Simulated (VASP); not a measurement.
# HoMoN2 in VASP: a series of runs

HoMoN2 is run at these levels: PBE; tasks: single point.

Program: VASP 6.6.1. These are calculated values, not measurements. Logs are shortened: lines on timing, memory, paths and dates and some standing lists are left out, and cuts for length are marked.

### Step 1. The cell of the first run

It takes space group P3m1 (No. 156, trigonal). The conventional cell has a = 3.740 Å, b = 3.740 Å, c = 4.595 Å, α = 90.00°, β = 90.00°, γ = 120.00°. Ho (site symmetry 3m) has 5 N at 2.16 to 2.30 Å within 2.9 Å. Within 2.9 Å of Mo (site symmetry 3m) lie 5 N at 2.16 to 2.32 Å. Within 2.9 Å of N (site symmetry 3m) lie 3 Ho at 2.16 Å and 2 Mo at 2.28 to 2.32 Å. N (site symmetry 3m) has 3 Mo at 2.16 Å and 2 Ho at 2.30 Å within 2.9 Å.

The cell was generated, and may not be a known phase.

### Step 2. Single point, PBE, collinear spin

The input, INCAR:

```
PREC     = Accurate       # precision mode
ENCUT    = 600            # plane-wave cutoff, eV
EDIFF    = 1E-6           # SCF threshold, eV
ISMEAR   = 0              # smearing method
SIGMA    = 0.15           # smearing width, eV
LREAL    = False          # projectors in reciprocal space
LASPH    = True           # aspherical terms in the spheres
NELM     = 200            # most SCF steps
ALGO     = Normal         # electronic algorithm
ISIF     = 2              # what is computed and relaxed
LWAVE    = False          # write WAVECAR
LCHARG   = False          # write CHGCAR
ISPIN    = 2              # spin polarisation
MAGMOM   = 0 1 0 0        # initial moments
LORBIT   = 11             # projections on sites
LMAXMIX  = 6              # l up to which the mixer works
GGA      = PE             # functional
NBANDS   = 28             # bands
GGA_COMPAT= False
```

The input, KPOINTS:

```
regular mesh
0
Gamma
  4 4 3
```

The input, POSCAR:

```
HoMoN2
1.0
    3.7396647261      0.0000000000      0.0000000000
   -1.8698323630      3.2386446544      0.0000000000
    0.0000000000      0.0000000000      4.5947856130
Ho Mo N
1 1 2
Direct
    0.6666666667      0.3333333333      0.3720851592
    0.0000000000      0.0000000000      0.8732089714
    0.0000000000      0.0000000000      0.3690148876
    0.6666666667      0.3333333333      0.8717560218
```

Potentials or basis: VASP PAW PBE potentials, release 64 (Ho_3, Mo_sv, N), 4f in core.

Command:

```
$ cat potpaw_PBE.64/Ho_3/POTCAR potpaw_PBE.64/Mo_sv/POTCAR potpaw_PBE.64/N/POTCAR > POTCAR
$ mpirun -np 1 vasp_std > vasp.out
```

OUTCAR:

```text
PREC = Accurate
   ENCUT = 600
   EDIFF = 1E-6
   ISMEAR = 0
   LREAL = False
   LASPH = True
   NELM = 200
   ISIF = 2
   ISPIN = 2
   LORBIT = 11
   GGA = PE

 ion  position               nearest neighbor table
   1  0.667  0.333  0.372-   3 2.16   3 2.16   3 2.16   4 2.30   4 2.30   2 3.15   2 3.15   2 3.15
                             2 3.16   2 3.16   2 3.16
   2  0.000  0.000  0.873-   4 2.16   4 2.16   4 2.16   3 2.28   3 2.32   1 3.15   1 3.15   1 3.15
                             1 3.16   1 3.16   1 3.16
   3  0.000  0.000  0.369-   1 2.16   1 2.16   1 2.16   2 2.28   2 2.32
   4  0.667  0.333  0.872-   2 2.16   2 2.16   2 2.16   1 2.30   1 2.30

  LATTYP: Found a hexagonal cell.
 ALAT       =     3.7396647261
 C/A-ratio  =     1.2286624469

  Lattice vectors:

 A1 = (   3.7396647261,   0.0000000000,   0.0000000000)
 A2 = (  -1.8698323630,   3.2386446544,   0.0000000000)
 A3 = (   0.0000000000,   0.0000000000,   4.5947856130)

Analysis of symmetry for initial positions (statically):
=====================================================================
 Subroutine PRICEL returns:
 Original cell was already a primitive cell.

 Routine SETGRP: Setting up the symmetry group for a
 hexagonal supercell.

 Subroutine GETGRP returns: Found  6 space group operations
 (whereof  6 operations were pure point group operations)
 out of a pool of 24 trial point group operations.

The static configuration has the point symmetry C_3v.

Analysis of symmetry for dynamics (positions and initial velocities):
=====================================================================
 Subroutine PRICEL returns:
 Original cell was already a primitive cell.

 Routine SETGRP: Setting up the symmetry group for a
 hexagonal supercell.

 Subroutine GETGRP returns: Found  6 space group operations
 (whereof  6 operations were pure point group operations)
 out of a pool of 24 trial point group operations.

The dynamic configuration has the point symmetry C_3v.

Analysis of structural, dynamic, and magnetic symmetry:
=====================================================================
 Subroutine PRICEL returns:
 Original cell was already a primitive cell.

 Routine SETGRP: Setting up the symmetry group for a
 hexagonal supercell.

 Subroutine GETGRP returns: Found  6 space group operations
 (whereof  6 operations were pure point group operations)
 out of a pool of 24 trial point group operations.
[... 114 lines left out ...]
   GGA     = PE    functional components
   LHFCALC =     F    Hartree Fock is set to
   AEXX    =    0.0000 exact exchange contribution
   IVDW    =     0    specifies the selected vdW correction
   LEPSILON=     F    determine dielectric tensor
   LRPA    =     F    only Hartree local field effects (RPA)
 spin polarized calculation
 Gauss-broadening in eV      SIGMA  =   0.15
  energy-cutoff  :      600.00
  volume of cell :       55.65
 maximum number of plane-waves:      1883
 NGX is ok and might be reduce to    30
   NGX = 15   NGY = 15   NGZ = 19

 number of electron      33.0000002 magnetization       0.7593199

 Free energy of the ion-electron system (eV)
  ---------------------------------------------------
  ext. energy  EPLUGINS =         0.00000000
  ---------------------------------------------------
  free energy    TOTEN  =       -35.08590525 eV

  energy without entropy =      -35.04722017  energy(sigma->0) =      -35.06656271

 E-fermi :   6.9249     XC(G=0): -11.5865

 val. band max:        6.6005622526   @ k =   0.0000   0.0000   0.3333
 cond. band min:       6.9404999652   @ k =   0.0000   0.2500   0.3333
 fundamental gap:      0.3399377125
 Fermi energy:         6.9248788939

 spin component 1

 k-point     1 :       0.0000    0.0000    0.0000
  band No.  band energies     occupation
      1     -55.1434      1.00000
      2     -29.2763      1.00000
      3     -29.2062      1.00000
      4     -29.2062      1.00000
      5     -15.9042      1.00000
      6     -15.6534      1.00000
[... 268 lines left out ...]
     27      17.0825      0.00000
     28      18.0513      0.00000
 Fermi energy:         6.9248788939

 spin component 2

 k-point     1 :       0.0000    0.0000    0.0000
  band No.  band energies     occupation
      1     -54.7930      1.00000
      2     -28.8753      1.00000
      3     -28.8753      1.00000
      4     -28.7856      1.00000
      5     -15.8892      1.00000
      6     -15.6316      1.00000
[... 268 lines left out ...]
     27      17.1631      0.00000
     28      18.2051      0.00000

------------------------ aborting loop because EDIFF is reached ----------------------------------------

  FORCE on cell =-STRESS in cart. coord.  units (eV):
  Direction    XX          YY          ZZ          XY          YZ          ZX
  --------------------------------------------------------------------------------------
  -------------------------------------------------------------------------------------
  Total        0.7254251      0.7254251      0.0401078      0.0000000     -0.0000000      0.0000000
  in kB       20.8853591     20.8853591      1.1547244      0.0000000     -0.0000000      0.0000000
  external PRESSURE =      14.3084809 kB  Pullay stress =       0.0000000 kB

 VOLUME and BASIS-vectors are now :
 -----------------------------------------------------------------------------
  energy-cutoff  :      600.00
  volume of cell :       55.65
      direct lattice vectors                 reciprocal lattice vectors
     3.739664726  0.000000000  0.000000000     0.267403651  0.154385570  0.000000000
    -1.869832363  3.238644654  0.000000000     0.000000000  0.308771139  0.000000000
     0.000000000  0.000000000  4.594785613     0.000000000  0.000000000  0.217638011

 POSITION                                       TOTAL-FORCE (eV/Angst)
 -----------------------------------------------------------------------------------
      1.86983      1.07955      1.70965        -0.000000      0.000000     -0.002466
      0.00000      0.00000      4.01221         0.000000      0.000000     -0.040821
      0.00000      0.00000      1.69554         0.000000     -0.000000      0.022494
      1.86983      1.07955      4.00553         0.000000     -0.000000      0.020794
 -----------------------------------------------------------------------------------
    total drift:                               -0.000000      0.000000      0.000034

  FREE ENERGIE OF THE ION-ELECTRON SYSTEM (eV)
  ---------------------------------------------------
  free  energy   TOTEN  =       -35.0859052547 eV

  energy  without entropy=      -35.0472201748  energy(sigma->0) =      -35.06656271

 total charge

# of ion       s       p       d       tot
------------------------------------------
    1        0.441   7.202   1.898   9.541
    2        2.251   6.149   3.830  12.230
    3        1.250   2.482   0.000   3.733
    4        1.245   2.406   0.000   3.651
--------------------------------------------------
tot          5.187  18.240   5.728  29.155

 magnetization (x)

# of ion       s       p       d       tot
------------------------------------------
    1       -0.001   0.007   0.042   0.047
    2        0.004   0.004   0.517   0.525
    3        0.003   0.103   0.000   0.105
    4       -0.001   0.002   0.000   0.001
--------------------------------------------------
tot          0.004   0.115   0.559   0.678
```

OSZICAR:

```text
N       E                     dE             d eps       ncg     rms          rms(c)
DAV:   1     0.297173667409E+03    0.29717E+03   -0.17338E+04  1144   0.134E+03
DAV:   2    -0.224087231501E+02   -0.31958E+03   -0.29680E+03  1552   0.435E+02
DAV:   3    -0.431154101144E+02   -0.20707E+02   -0.20051E+02  1616   0.110E+02
DAV:   4    -0.433847664562E+02   -0.26936E+00   -0.26831E+00  1472   0.104E+01
DAV:   5    -0.433871485773E+02   -0.23821E-02   -0.23813E-02  1236   0.104E+00    0.497E+01
DAV:   6    -0.375304371414E+02    0.58567E+01   -0.40034E+01  1536   0.388E+01    0.244E+01
DAV:   7    -0.357310813069E+02    0.17994E+01   -0.14208E+01  1388   0.246E+01    0.229E+01
DAV:   8    -0.350949860117E+02    0.63610E+00   -0.23359E+00  1408   0.102E+01    0.253E+00
DAV:   9    -0.350805172829E+02    0.14469E-01   -0.98238E-02  1416   0.257E+00    0.108E+00
DAV:  10    -0.350773020427E+02    0.32152E-02   -0.17325E-02  1520   0.994E-01    0.661E-01
DAV:  11    -0.350822338340E+02   -0.49318E-02   -0.49749E-03  1332   0.449E-01    0.314E-01
DAV:  12    -0.350850679031E+02   -0.28341E-02   -0.34518E-03  1488   0.384E-01    0.174E-01
DAV:  13    -0.350855288494E+02   -0.46095E-03   -0.49096E-04  1472   0.151E-01    0.102E-01
DAV:  14    -0.350857513804E+02   -0.22253E-03   -0.32463E-04  1564   0.120E-01    0.571E-02
DAV:  15    -0.350858812919E+02   -0.12991E-03   -0.33760E-04  1440   0.112E-01    0.261E-02
DAV:  16    -0.350859023371E+02   -0.21045E-04   -0.72330E-05  1564   0.566E-02    0.132E-02
DAV:  17    -0.350859048701E+02   -0.25330E-05   -0.10937E-05  1412   0.210E-02    0.609E-03
DAV:  18    -0.350859052547E+02   -0.38464E-06   -0.17637E-06  1000   0.944E-03
   1 F= -.35085905E+02 E0= -.35066563E+02  d E =-.386851E-01  mag=     0.7577
```

stdout:

```text
POSCAR found type information on POSCAR HoMoN
 POSCAR found :  3 types and       4 ions
 scaLAPACK will be used
 LDA part: xc-table for (Slater+PW92), standard interpolation
 POSCAR, INCAR and KPOINTS ok, starting setup
 FFT: planning ... GRIDC
 FFT: planning ... GRID_SOFT
 FFT: planning ... GRID
 WAVECAR not read
 entering main loop
```

Wall time 26 s (1 thread of Intel Xeon 6975P-C (Granite Rapids), shared host); peak memory 0.23 GiB.

What came out:

```
Free energy                                           : -35.0859 eV
Pressure                                              : 1.4 GPa
Largest force                                         : 0.041 eV/Å
Net moment                                            : 0.76 μB per cell
Site moments                                          : Ho +0.05; Mo +0.53; N +0.10, +0.00 μB
Valence electrons inside the program's atomic spheres : Ho 9.54; Mo 12.23; N 3.73, 3.65
```

Forces on the atoms (eV/Å):
```
Ho   0.000  0.000 -0.002
Mo   0.000  0.000 -0.041
N    0.000  0.000  0.022
N    0.000  0.000  0.021
```

Levels at points of the mesh, in eV from the Fermi level:
Spin up:
```tsv
k point	band 15	band 16	band 17	band 18	band 19	band 20
(0.00, 0.00, 0.00)	-1.99	-1.43	-1.43	0.12	1.16	3.88
(0.50, 0.00, 0.00)	-2.27	-2.00	-0.87	0.05	0.85	1.42
```
Spin down:
```csv
k point,band 13,band 14,band 15,band 16,band 17,band 18,band 19,band 20
"(0.00, 0.00, 0.00)",-3.94,-3.53,-1.92,-0.87,-0.87,0.24,1.35,4.07
"(0.50, 0.00, 0.00)",-3.61,-3.59,-2.03,-1.52,-0.65,0.35,1.07,1.67
```

Caveat: the k points lie up to 0.49 Å⁻¹ apart; the magnetic or orbital state may not be the lowest; spin-orbit coupling is left out, which moves the levels of the heavy elements; the 4f electrons are frozen in the core, so they carry no moment and show no levels.

### Step 3. Single point, PBE, collinear spin

This run uses another cell than the first one, of 16.67 Å³/atom.

The input, INCAR:

```
SYSTEM = HoMoN2
ALGO = Normal
EDIFF = 1E-6
ENCUT = 600
GGA = PE
GGA_COMPAT = .False.
ISIF = 2
ISMEAR = 0
ISPIN = 2
LASPH = .True.
LCHARG = .False.
LMAXMIX = 6
LORBIT = 11
LREAL = .False.
LWAVE = .False.
MAGMOM = 0 1 0 0
NBANDS = 28
NELM = 200
PREC = Accurate
SIGMA = 0.15
```

The input, KPOINTS:

```
k-points
0
Gamma
  4 4 3
  0 0 0
```

The input, POSCAR:

```
HoMoN2
1.0
    3.8658717730     -0.0000000029      0.0000000000
   -1.9329358840      3.3479431647      0.0000000000
    0.0000000000      0.0000000000      5.1528030702
Ho Mo N
1 1 2
Direct
    0.3333333333      0.6666666667      0.5000000000
    0.6666666667      0.3333333333      0.0000000000
    0.6666666667      0.3333333333      0.3709079333
    0.6666666667      0.3333333333      0.6290920667
```

Potentials or basis: VASP PAW PBE potentials, release 64 (Ho_3, Mo_sv, N), 4f in core.

Command:

```
$ cat potpaw_PBE.64/Ho_3/POTCAR potpaw_PBE.64/Mo_sv/POTCAR potpaw_PBE.64/N/POTCAR > POTCAR
$ mpirun -np 1 vasp_std > vasp.out
```

Wall time 21 s (1 thread of Intel Xeon 6975P-C (Granite Rapids), shared host); peak memory 0.25 GiB.

Results (log left out):

- Free energy: -32.3717 eV
- Pressure: 0.7 GPa
- Largest force: 0.190 eV/Å
- Net moment: 0.00 μB per cell
- Valence electrons inside the program's atomic spheres: Ho 8.60; Mo 12.28; N 3.85

Forces in eV/Å, atoms in the order of the input:
```
Ho   0.000  0.000  0.000
Mo   0.000  0.000  0.000
N    0.000  0.000 -0.190
N    0.000  0.000  0.190
```

Stress tensor (GPa, compression positive):
```
0.87 0.00 0.00
0.00 0.87 0.00
0.00 0.00 0.23
```

Levels at points of the mesh, in eV from the Fermi level:
Spin up:
```
           k point  band 13  band 14  band 15  band 16  band 17  band 18  band 19  band 20
(0.00, 0.00, 0.00)    -4.06    -4.06    -3.85    -0.60    -0.60     1.18     2.07     2.07
(0.50, 0.00, 0.00)    -4.55    -4.49    -2.24    -0.24     0.54     1.49     1.75     2.02
```
Spin down:
```csv
k point,band 13,band 14,band 15,band 16,band 17,band 18,band 19,band 20
"(0.00, 0.00, 0.00)",-4.06,-4.06,-3.85,-0.59,-0.59,1.18,2.07,2.07
"(0.50, 0.00, 0.00)",-4.55,-4.49,-2.24,-0.24,0.54,1.49,1.75,2.02
```

Caveat: the k points lie up to 0.47 Å⁻¹ apart; the magnetic or orbital state may not be the lowest; the moments typed at the start vanished in this run; spin-orbit coupling is left out, which moves the levels of the heavy elements; the 4f electrons are frozen in the core, so they carry no moment and show no levels.
